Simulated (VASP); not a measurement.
# SnS2 (P-3m1) in VASP: single point with HF

Aim: the single point of SnS2 with HF.

Program: VASP 6.6.1. These are calculated values, not measurements. Logs are shortened: lines on timing, memory, paths and dates and some standing lists are left out, and cuts for length are marked.

## (1) The cell of the first run

The structure is trigonal, space group P-3m1 (No. 164). The conventional cell has a = 3.639 Å, b = 3.639 Å, c = 5.868 Å, α = 90.00°, β = 90.00°, γ = 120.00°. Within 3.4 Å of Sn (site symmetry -3m) lie 6 S at 2.56 Å. Within 3.4 Å of S (site symmetry 3m) lie 3 Sn at 2.56 Å.

## (2) Single point, HF

POSCAR

```
SnS2
1.0
    3.6390000000      0.0000000000      0.0000000000
   -1.8195000000      3.1514664444      0.0000000000
    0.0000000000      0.0000000000      5.8680000000
Sn S
1 2
Direct
    0.0000000000      0.0000000000      0.0000000000
    0.6666666667      0.3333333333      0.7500000000
    0.3333333333      0.6666666667      0.2500000000
```

INCAR.step1

```
  PREC = Accurate
  ENCUT = 400
  EDIFF = 1E-5
  ISMEAR = -1
  SIGMA = 0.05
  LREAL = F
  LASPH = T
  NELM = 120
  ALGO = Normal
  ISIF = 2
  LWAVE = T
  NBANDS = 20
  GGA = PE
  GGA_COMPAT = F
```

INCAR.step2

```
  PREC = Accurate
  ENCUT = 400
  EDIFF = 1E-6
  ISMEAR = -1
  SIGMA = 0.05
  LREAL = F
  LASPH = T
  NELM = 120
  ALGO = Normal
  ISIF = 2
  LWAVE = F
  LCHARG = T
  GGA = PE
  LHFCALC = T
  AEXX = 1.0
  ALDAC = 0.0
  AGGAC = 0.0
  PRECFOCK = Normal
  LELF = T
  LVHAR = T
  NBANDS = 20
  ISTART = 1
  GGA_COMPAT = F
```

KPOINTS

```
Automatic mesh
0
Gamma
  5 5 3
```

Potentials or basis: VASP PAW PBE potentials, release 64 (Sn_d, S).

Command:

```console
cat potpaw_PBE.64/Sn_d/POTCAR potpaw_PBE.64/S/POTCAR > POTCAR
cp INCAR.step1 INCAR
mpirun -np 1 vasp_std > vasp.out
cp INCAR.step2 INCAR
mpirun -np 1 vasp_std > vasp.out
```

OUTCAR:

```text
PREC = Accurate
   ENCUT = 400
   EDIFF = 1E-6
   ISMEAR = -1
   LREAL = F
   LASPH = T
   NELM = 120
   ISIF = 2
   GGA = PE
   LHFCALC = T
   AEXX = 1.0
   PRECFOCK = Normal
   ISTART = 1

 ion  position               nearest neighbor table
   1  0.000  0.000  0.000-   2 2.56   3 2.56   2 2.56   3 2.56   2 2.56   3 2.56
   2  0.667  0.333  0.750-   1 2.56   1 2.56   1 2.56
   3  0.333  0.667  0.250-   1 2.56   1 2.56   1 2.56

  LATTYP: Found a hexagonal cell.
 ALAT       =     3.6390000000
 C/A-ratio  =     1.6125309151

  Lattice vectors:

 A1 = (   3.6390000000,   0.0000000000,   0.0000000000)
 A2 = (  -1.8195000000,   3.1514664444,   0.0000000000)
 A3 = (   0.0000000000,   0.0000000000,   5.8680000000)

Analysis of symmetry for initial positions (statically):
=====================================================================
 Subroutine PRICEL returns:
 Original cell was already a primitive cell.

 Routine SETGRP: Setting up the symmetry group for a
 hexagonal supercell.

 Subroutine GETGRP returns: Found 12 space group operations
 (whereof 12 operations were pure point group operations)
 out of a pool of 24 trial point group operations.

The static configuration has the point symmetry D_3d.

Analysis of symmetry for dynamics (positions and initial velocities):
=====================================================================
 Subroutine PRICEL returns:
 Original cell was already a primitive cell.

 Routine SETGRP: Setting up the symmetry group for a
 hexagonal supercell.

 Subroutine GETGRP returns: Found 12 space group operations
 (whereof 12 operations were pure point group operations)
 out of a pool of 24 trial point group operations.

The dynamic configuration has the point symmetry D_3d.

 Subroutine INISYM returns: Found 12 space group operations
 (whereof 12 operations are pure point group operations),
 and found     1 'primitive' translations

----------------------------------------------------------------------------------------

                                     Primitive cell

  volume of cell :      67.2953

  direct lattice vectors                    reciprocal lattice vectors
     3.639000000  0.000000000  0.000000000     0.274800769  0.158656298  0.000000000
    -1.819500000  3.151466444  0.000000000     0.000000000  0.317312596  0.000000000
     0.000000000  0.000000000  5.868000000     0.000000000  0.000000000  0.170415815

  length of vectors
     3.639000000  3.639000000  5.868000000     0.317312596  0.317312596  0.170415815

  position of ions in fractional coordinates (direct lattice)
     0.000000000  0.000000000  0.000000000
     0.666666667  0.333333333  0.750000000
     0.333333333  0.666666667  0.250000000

  ion indices of the primitive-cell ions
   primitive index   ion index
                 1           1
                 2           2
                 3           3

----------------------------------------------------------------------------------------

 KPOINTS: Automatic mesh

Automatic generation of k-mesh.
 Grid dimensions read from file:
 generate k-points for:    5    5    3

 Generating k-lattice:

  Cartesian coordinates                     Fractional coordinates (reciprocal lattice)
     0.054960154  0.031731260  0.000000000     0.200000000  0.000000000  0.000000000
     0.000000000  0.063462519  0.000000000     0.000000000  0.200000000  0.000000000
     0.000000000  0.000000000  0.056805272     0.000000000  0.000000000  0.333333333

  Length of vectors
     0.063462519  0.063462519  0.056805272

  Shift w.r.t. Gamma in fractional coordinates (k-lattice)
     0.000000000  0.000000000  0.000000000

 Subroutine IBZKPT returns following result:
 ===========================================

 Found     12 irreducible k-points:

 Following reciprocal coordinates:
            Coordinates               Weight
  0.000000  0.000000  0.000000      1.000000
  0.200000  0.000000  0.000000      6.000000
  0.400000  0.000000  0.000000      6.000000
  0.200000  0.200000  0.000000      6.000000
  0.400000  0.200000  0.000000      6.000000
  0.000000  0.000000  0.333333      2.000000
  0.200000  0.000000  0.333333      6.000000
  0.000000  0.200000  0.333333      6.000000
  0.400000  0.000000  0.333333      6.000000
  0.000000  0.400000  0.333333      6.000000
  0.200000  0.200000  0.333333     12.000000
  0.400000  0.200000  0.333333     12.000000
   k-points           NKPTS =     12   k-points in BZ     NKDIM =     75   number of bands    NBANDS=     20
   number of dos      NEDOS =    301   number of ions     NIONS =      3
   total plane-waves  NPLWV =  23040
   dimension x,y,z NGX =    24 NGY =   24 NGZ =   40
   dimension x,y,z NGXF=    48 NGYF=   48 NGZF=   80
   ions per type =               1   2
   NGX,Y,Z   is equivalent  to a cutoff of  10.96, 10.96, 11.33 a.u.
   NGXF,Y,Z  is equivalent  to a cutoff of  21.93, 21.93, 22.66 a.u.
 SYSTEM =  unknown system
   PREC   = accura    normal or accurate (medium, high low for compatibility)
   ISTART =      1    job   : 0-new  1-cont  2-samecut
   ICHARG =      0    charge: 1-file 2-atom 10-const
   ISPIN  =      1    spin polarized calculation?
   LNONCOLLINEAR =      F non collinear calculations
   LSORBIT =      F    spin-orbit coupling
   LASPH  =      T    aspherical Exc in radial PAW
   ENCUT  =  400.0 eV  29.40 Ry    5.42 a.u.   5.93  5.93  9.57*2*pi/ulx,y,z
   NELM   =    120;   NELMIN=  2; NELMDL=  0     # of ELM steps
   EDIFF  = 0.1E-05   stopping-criterion for ELM
   LREAL  =      F    real-space projection
   EDIFFG = 0.1E-04   stopping-criterion for IOM
   NSW    =      0    number of steps for IOM
   IBRION =     -1    ionic relax: 0-MD 1-quasi-New 2-CG
   NFREE  =      0    steps in history (QN), initial steepest desc. (CG)
   ISIF   =      2    stress and relaxation
   ISYM   =      3    0-nonsym 1-usesym 2-fastsym
   POTIM  = 0.5000    time-step for ionic-motion
   TEBEG  =    0.0;   TEEND  =   0.0 temperature during run
   PSTRESS=    0.0 pullay stress
   NELECT =      26.0000    total number of electrons
   NUPDOWN=      -1.0000    fix difference up-down
   EMIN   =  10.00;   EMAX   =-10.00  energy-range for DOS
   EFERMI =   0.00;   METHOD = LEGACY
   ISMEAR =    -1;   SIGMA  =   0.05  broadening in eV -4-tet -1-fermi 0-gaus
   EFERMI_NEDOS =   21; number of points for ismear=-14 and -15
   IALGO  =     38    algorithm
   IMIX   =      1    mixing-type and parameters
     AMIX     =   0.40;   BMIX     =  1.00
     AMIX_MAG =   1.60;   BMIX_MAG =  1.00
  volume/ion in A,a.u.               =      22.43       151.38
  Fermi-wavevector in a.u.,A,eV,Ry     =   1.192352  2.253218 19.343434  1.421702
  Thomas-Fermi vector in A             =   2.328392
   LORBIT       =      0    0 simple, 1 ext, 2 COOP (PROOUT), +10 PAW based schemes
   GGA     = PE    functional components
   LHFCALC =     T    Hartree Fock is set to
   PRECFOCK=normal    Normal, Fast or Accurate (Low or Medium for compatibility)
   ENCUT4O =  -1.0   cutoff for four orbital integrals eV
   NKREDX  =     1    reduce k-point grid by
   NKREDY  =     1    reduce k-point grid by
   NKREDZ  =     1    reduce k-point grid by
   AEXX    =    1.0000 exact exchange contribution
   HFSCREEN=    0.0000 screening length (either q_TF or 0.3 A-1)
   HFSCREENC=   0.0000 screening length for correlation (either q_TF or 0.3 A-1)
   ENCUTFOCK=  -1.0 apply spherical cutoff to Coloumb kernel
   IVDW    =     0    specifies the selected vdW correction
   LEPSILON=     F    determine dielectric tensor
   LRPA    =     F    only Hartree local field effects (RPA)
 non-spin polarized calculation
  energy-cutoff  :      400.00
  volume of cell :       67.30
 maximum number of plane-waves:      1237
 NGX is ok and might be reduce to    24
  NGX = 18; NGY = 18; NGZ = 30

 number of electron      25.9999997 magnetization

 Free energy of the ion-electron system (eV)
  ---------------------------------------------------
  ext. energy  EPLUGINS =         0.00000000
  ---------------------------------------------------
  free energy    TOTEN  =       -28.36116633 eV

  energy without entropy =      -28.36116633  energy(sigma->0) =      -28.36116633

 E-fermi :   3.1949     XC(G=0):   0.0000

 val. band max:        1.9470693016   @ k =   0.2000   0.0000   0.0000
 cond. band min:      10.4317828066   @ k =   0.0000   0.4000   0.3333
 fundamental gap:      8.4847135050
 Fermi energy:         3.1949093385

 k-point     1 :       0.0000    0.0000    0.0000
  band No.  band energies     occupation
      1     -26.6047      2.00000
      2     -26.6047      2.00000
      3     -26.4347      2.00000
      4     -26.4180      2.00000
      5     -26.4180      2.00000
      6     -17.2737      2.00000
[... 12 lines left out ...]
     19      19.6550      0.00000
     20      19.6550      0.00000

 k-point     2 :       0.2000    0.0000    0.0000
  band No.  band energies     occupation
      1     -26.6445      2.00000
      2     -26.5915      2.00000
      3     -26.4318      2.00000
      4     -26.4132      2.00000
      5     -26.4084      2.00000
      6     -16.6889      2.00000
[... 12 lines left out ...]
     19      18.6031      0.00000
     20      20.1355      0.00000

 k-point     3 :       0.4000    0.0000    0.0000
  band No.  band energies     occupation
      1     -26.7110      2.00000
      2     -26.5781      2.00000
      3     -26.4494      2.00000
      4     -26.3840      2.00000
      5     -26.3808      2.00000
      6     -15.2480      2.00000
[... 12 lines left out ...]
     19      20.3263      0.00000
     20      21.0542      0.00000

 k-point     4 :       0.2000    0.2000    0.0000
  band No.  band energies     occupation
      1     -26.6786      2.00000
      2     -26.5985      2.00000
      3     -26.4326      2.00000
      4     -26.4105      2.00000
      5     -26.3813      2.00000
      6     -15.6388      2.00000
[... 12 lines left out ...]
     19      17.2121      0.00000
     20      20.9525      0.00000

 k-point     5 :       0.4000    0.2000    0.0000
  band No.  band energies     occupation
      1     -26.6922      2.00000
      2     -26.6119      2.00000
      3     -26.4340      2.00000
      4     -26.3935      2.00000
      5     -26.3775      2.00000
      6     -14.4756      2.00000
[... 12 lines left out ...]
     19      19.6393      0.00000
     20      20.6032      0.00000

 k-point     6 :       0.0000    0.0000    0.3333
  band No.  band energies     occupation
      1     -26.6048      2.00000
      2     -26.6048      2.00000
      3     -26.4345      2.00000
      4     -26.4180      2.00000
      5     -26.4180      2.00000
      6     -17.0852      2.00000
[... 12 lines left out ...]
     19      19.0657      0.00000
     20      19.0657      0.00000

 k-point     7 :       0.2000    0.0000    0.3333
  band No.  band energies     occupation
      1     -26.6446      2.00000
      2     -26.5916      2.00000
      3     -26.4318      2.00000
      4     -26.4131      2.00000
      5     -26.4084      2.00000
      6     -16.5082      2.00000
[... 12 lines left out ...]
     19      18.5952      0.00000
     20      20.2106      0.00000

 k-point     8 :       0.0000    0.2000    0.3333
  band No.  band energies     occupation
      1     -26.6447      2.00000
      2     -26.5915      2.00000
      3     -26.4318      2.00000
      4     -26.4131      2.00000
      5     -26.4084      2.00000
      6     -16.5061      2.00000
[... 12 lines left out ...]
     19      18.6123      0.00000
     20      19.7502      0.00000

 k-point     9 :       0.4000    0.0000    0.3333
  band No.  band energies     occupation
      1     -26.7113      2.00000
      2     -26.5782      2.00000
      3     -26.4494      2.00000
      4     -26.3840      2.00000
      5     -26.3807      2.00000
      6     -15.1131      2.00000
[... 12 lines left out ...]
     19      20.8142      0.00000
     20      22.3141      0.00000

 k-point    10 :       0.0000    0.4000    0.3333
  band No.  band energies     occupation
      1     -26.7113      2.00000
      2     -26.5781      2.00000
      3     -26.4494      2.00000
      4     -26.3840      2.00000
      5     -26.3807      2.00000
      6     -15.1073      2.00000
[... 12 lines left out ...]
     19      20.0738      0.00000
     20      21.9123      0.00000

 k-point    11 :       0.2000    0.2000    0.3333
  band No.  band energies     occupation
      1     -26.6789      2.00000
      2     -26.5985      2.00000
      3     -26.4327      2.00000
      4     -26.4104      2.00000
      5     -26.3812      2.00000
      6     -15.4817      2.00000
[... 12 lines left out ...]
     19      18.1931      0.00000
     20      19.6224      0.00000

 k-point    12 :       0.4000    0.2000    0.3333
  band No.  band energies     occupation
      1     -26.6925      2.00000
      2     -26.6120      2.00000
      3     -26.4340      2.00000
      4     -26.3935      2.00000
      5     -26.3774      2.00000
      6     -14.3956      2.00000
[... 12 lines left out ...]
     19      19.6194      0.00000
     20      21.0102      0.00000

------------------------ aborting loop because EDIFF is reached ----------------------------------------

  FORCE on cell =-STRESS in cart. coord.  units (eV):
  Direction    XX          YY          ZZ          XY          YZ          ZX
  --------------------------------------------------------------------------------------
  -------------------------------------------------------------------------------------
  Total        1.2443621      1.2443621     -0.2973998      0.0000000      0.0000000      0.0000000
  in kB       29.6259647     29.6259647     -7.0805400      0.0000000      0.0000000      0.0000000
  external PRESSURE =      17.3904631 kB  Pullay stress =       0.0000000 kB

 VOLUME and BASIS-vectors are now :
 -----------------------------------------------------------------------------
  energy-cutoff  :      400.00
  volume of cell :       67.30
      direct lattice vectors                 reciprocal lattice vectors
     3.639000000  0.000000000  0.000000000     0.274800769  0.158656298  0.000000000
    -1.819500000  3.151466444  0.000000000     0.000000000  0.317312596  0.000000000
     0.000000000  0.000000000  5.868000000     0.000000000  0.000000000  0.170415815

 POSITION                                       TOTAL-FORCE (eV/Angst)
 -----------------------------------------------------------------------------------
      0.00000      0.00000      0.00000        -0.000000      0.000000      0.000000
      1.81950      1.05049      4.40100        -0.000000     -0.000000      0.896778
     -0.00000      2.10098      1.46700         0.000000      0.000000     -0.896778
 -----------------------------------------------------------------------------------
    total drift:                               -0.000000     -0.000000     -0.000000

  FREE ENERGIE OF THE ION-ELECTRON SYSTEM (eV)
  ---------------------------------------------------
  free  energy   TOTEN  =       -28.3611663314 eV

  energy  without entropy=      -28.3611663314  energy(sigma->0) =      -28.36116633
```

It took 36 min on 1 thread of Intel Xeon Platinum 8259CL at 2.50GHz (Skylake/Cascade Lake), shared host; peak memory 0.17 GiB.

Results:

```
Free energy            : -28.3612 eV
Pressure               : 1.7 GPa
Largest force          : 0.897 eV/Å
Band gap on the k mesh : 8.48 eV (least direct gap 9.03 eV)
```

Forces on the atoms (eV/Å):
```
Sn   0.000  0.000  0.000
S    0.000  0.000  0.897
S    0.000  0.000 -0.897
```

Levels at points of the mesh, in eV from the valence-band top:
```
           k point  band 11  band 12  band 13  band 14  band 15  band 16
(0.00, 0.00, 0.00)    -0.31    -0.31    -0.13     9.42    11.05    13.37
```

Caveat: the PAW data sets were made with another functional, which shifts forces and pressure a little; spin-orbit coupling is left out, which moves the levels of the heavy elements. A k mesh can miss the band edges.
